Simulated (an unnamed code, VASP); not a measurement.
HfB2: VASP beside the unnamed code

```
CELL_PARAMETERS angstrom
3.13665 0.00000 0.00000
-1.56833 2.71642 0.00000
0.00000 0.00000 3.48002
ATOMIC_POSITIONS crystal
Hf 0.00000 0.00000 0.00000
B 0.33333 0.66667 0.50000
B 0.66667 0.33333 0.50000
```

Alike in both runs: functional r2SCAN; k mesh 21 × 21 × 16; occupations fermi-dirac, width 0.15 eV; no spin polarisation.

The unnamed code relaxed the structure, and its values are those at the end. VASP's run is a single point on that final structure, the one shown.

|  | VASP | unnamed code |
| --- | --- | --- |
| version | VASP 6.6.1 | unnamed code |
| potentials or method | VASP PAW PBE potentials, release 64 (Hf_pv, B) | scalar-relativistic, plane waves, PAW |
| plane-wave cutoff (eV) | 520 | 600 |
| valence electrons in the cell | 16 | 32 |

```csv
,VASP,unnamed code,unnamed code less VASP
gap on the k mesh at the Fermi level (eV),none,none,-
pressure (GPa),-0.6,0.0,+0.63
```

VASP's potentials were made for PBE, not for r2SCAN. A gap of «none» marks a metal or a gap that the smearing closes. VASP's potentials hold 16 valence electrons a cell and the unnamed code's 32, so a difference there can come from the potentials and not from the codes.

Neither program's run includes spin-orbit coupling.

Time and hardware:

- unnamed code: 54 s of wall time on 4 threads of an Arm Neoverse V1, started by `dft run input.yaml --threads 4 --pin off --max-ram 10240MiB --backend cpu --events-out ev --progress --plain --runs-dir out`.

Each time is that of a single run on a host shared with other jobs, which can slow it. The unnamed code's time covers its whole relaxation, of 4 steps. The unnamed code was a development build.
